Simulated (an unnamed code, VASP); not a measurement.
**Two plane-wave programs on SrMg**

Contents of INCAR:

```
SYSTEM = SrMg
PREC     = Accurate       ! precision mode
ENCUT    = 520            ! plane-wave cutoff, eV
EDIFF    = 1E-6           ! SCF threshold, eV
ISMEAR   = -1             ! smearing method
SIGMA    = 0.15           ! smearing width, eV
LREAL    = .False.        ! projectors in reciprocal space
LASPH    = .True.         ! aspherical terms in the spheres
NELM     = 60             ! most SCF steps
ALGO     = Normal         ! electronic algorithm
ISIF     = 2              ! what is computed and relaxed
LWAVE    = .False.        ! write WAVECAR
LCHARG   = .True.         ! write CHGCAR
GGA      = CA             ! functional
LELF     = .True.         ! ELF
LVHAR    = .True.       
NBANDS   = 13             ! bands
```

Contents of KPOINTS:

```
Automatic mesh
0
Gamma
  4 4 4
  0 0 0
```

Contents of POSCAR:

```
SrMg
1.0
    0.0000000000      3.4995140000      3.4995140000
    3.4995140000      0.0000000000      3.4995140000
    3.4995140000      3.4995140000      0.0000000000
Sr Mg
1 1
Direct
    0.5400000000      0.5000000000      0.5000000000
    0.0000000000      0.0000000000      0.0000000000
```

Input for the unnamed code:

```yaml
crystal:
  lattice:
    - [0.0, 3.499514, 3.499514]
    - [3.499514, 0.0, 3.499514]
    - [3.499514, 3.499514, 0.0]
  atoms:
    - { symbol: Sr, position: [0.54, 0.5, 0.5] }
    - { symbol: Mg, position: [0.0, 0.0, 0.0] }
kpoints:
  mp_grid:
    grid: [4, 4, 4]
hamiltonian:
  xc: lda
scf:
  convergence:
    dr2_threshold: 1.0e-06
  mixing:
    algorithm: broyden
    preconditioner: none
  occupations:
    method: fermi_dirac
    width: 0.15
output:
  forces: true
```

Alike in both runs: task single point; functional LDA; k mesh 4 × 4 × 4; occupations fermi-dirac, width 0.15 eV; no spin polarisation.

```csv
,VASP,unnamed code
version,VASP 6.6.1,unnamed code
potentials or method,"VASP PAW LDA potentials, release 64 (Sr_sv, Mg)","plane waves, PAW"
plane-wave cutoff (eV),520,420
valence electrons in the cell,12,20
```

|  | VASP | unnamed code | unnamed code less VASP |
| --- | --- | --- | --- |
| gap on the k mesh at the Fermi level (eV) | none | none | - |
| rms of the force components (eV/Å) | 0.196 | 0.193 | -0.0034 |

LDA's correlation is that of Perdew and Zunger in VASP and of Perdew and Wang (1992) in the unnamed code. Atom by atom the forces differ by 0.003 eV/Å (rms over components). A gap of «none» marks a metal or a gap that the smearing closes. VASP's potentials hold 12 valence electrons a cell and the unnamed code's 20, so a difference there can come from the potentials and not from the codes. The unnamed code's warnings: force scf threshold loose.

The k mesh is coarse, so the values compare programs but aren't converged.
